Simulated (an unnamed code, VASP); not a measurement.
Two plane-wave programs on TiO

```
Ti O
1.0
     3.05433   -0.05063    0.01186
    -1.57101    2.64985   -0.01394
     0.01267   -0.00987    3.27787
Ti O
1 1
Direct
  0.66200 0.29926 0.96752
  0.94628 0.96835 0.45193
```

Change from the starting cell: all atoms moved at random (sigma 0.1 Å), cell strained at random (1 %).

Alike in both runs: task single point; functional PBEsol; k mesh 12 × 12 × 8; occupations gaussian, width 0.1 eV; no spin polarisation.

|  | VASP | unnamed code |
| --- | --- | --- |
| version | VASP 6.6.1 | unnamed code |
| potentials or method | VASP PAW PBE potentials, release 64 (Ti_sv, O), cutoff 520 eV | scalar-relativistic, plane waves, PAW |
| valence electrons in the cell | 18 | 18 |

The unnamed code gave:

- gap on the k mesh at the Fermi level (eV): 0.12
- least direct gap on the mesh (eV): 0.33
- pressure (GPa): -40.2
- traceless stress, the component that is largest in VASP (GPa): -13.99
- rms of the force components (eV/Å): 0.198

What did VASP give for the same quantities?

gap on the k mesh at the Fermi level (eV): 0.12; least direct gap on the mesh (eV): 0.33; pressure (GPa): -40.1; traceless stress, the component that is largest in VASP (GPa): -14.04; rms of the force components (eV/Å): 0.200.

VASP's potentials were made for PBE, not for PBEsol. Atom by atom the forces differ by 0.005 eV/Å (rms over components). Both programs put the cell under strong tension, so it lies far from rest at this level.

Noted on VASP's run: the cell as given lies far from equilibrium.

Cost of the runs:

|  | VASP | unnamed code |
| --- | --- | --- |
| wall time | not given | 24 s |
| run on | 1 core | 1 thread |
| processor | Intel Xeon 6975P-C (Granite Rapids) | Intel Xeon Platinum 8259CL (Skylake/Cascade Lake) |
| launch command | `mpirun -np 1 vasp_std > vasp.out` | `dft run input.yaml --threads 1 --pin off --max-ram 2560MiB --backend cpu --events-out ev --progress --plain --runs-dir out` |

Each time is that of a single run on a host shared with other jobs, which can slow it. A run may also have computed things that aren't shown. The unnamed code was a development build.
